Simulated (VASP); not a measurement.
A run of VASP 6.6.1 is set up as follows.

INCAR

```
SYSTEM = SnO3
PREC     = Accurate       ! precision mode
ENCUT    = 520            ! plane-wave cutoff, eV
EDIFF    = 1E-6           ! SCF threshold, eV
ISMEAR   = 0              ! smearing method
SIGMA    = 0.1            ! smearing width, eV
LREAL    = .FALSE.        ! projectors in reciprocal space
LASPH    = .TRUE.         ! aspherical terms in the spheres
NELM     = 100            ! most SCF steps
ALGO     = Normal         ! electronic algorithm
ISIF     = 2              ! what is computed and relaxed
LWAVE    = .FALSE.        ! write WAVECAR
LCHARG   = .FALSE.        ! write CHGCAR
GGA      = PE             ! functional
NBANDS   = 42             ! bands
```

KPOINTS

```
Automatic mesh
0
G
  4 4 2
  0 0 0
```

POSCAR

```
SnO3
1.0
    3.4401125161      0.0010705505     -0.0054596604
    0.1951043583      4.0879901670      0.1352264876
    0.1332510228      1.4680419225      8.0808917768
Sn O
2 6
Direct
    0.2517763036      0.3101930953      0.3586822134
    0.7482236964      0.6898069047      0.6413177866
    0.8386270990      0.5484067100      0.1969798568
    0.6672068037      0.2109926536      0.1960736572
    0.7495655306      0.2344434949      0.5362274007
    0.1613729010      0.4515932900      0.8030201432
    0.3327931963      0.7890073464      0.8039263428
    0.2504344694      0.7655565051      0.4637725993
```

Potentials or basis: VASP PAW PBE potentials, release 64 (Sn_d, O).

The run is started by

```console
$ cat potpaw_PBE.64/Sn_d/POTCAR potpaw_PBE.64/O/POTCAR > POTCAR
$ mpirun -np 1 vasp_std > vasp.out
```

(1) Estimate the largest force.

(2) Estimate the pressure.

(3) What does it give for the band gap on the k mesh?

## Answers

(1) 0.186 eV/Å.

(2) 0.6 GPa.

(3) 0.60 eV.

Caveat: the k points lie up to 0.46 Å⁻¹ apart; spin-orbit coupling is left out, which moves the levels of the heavy elements.

Cost: the PBE single point behind this (8 atoms in its input) took 43 s of wall time on one MPI rank of Intel Xeon 6975P-C (Granite Rapids). The host was shared with other jobs, which can slow a run.
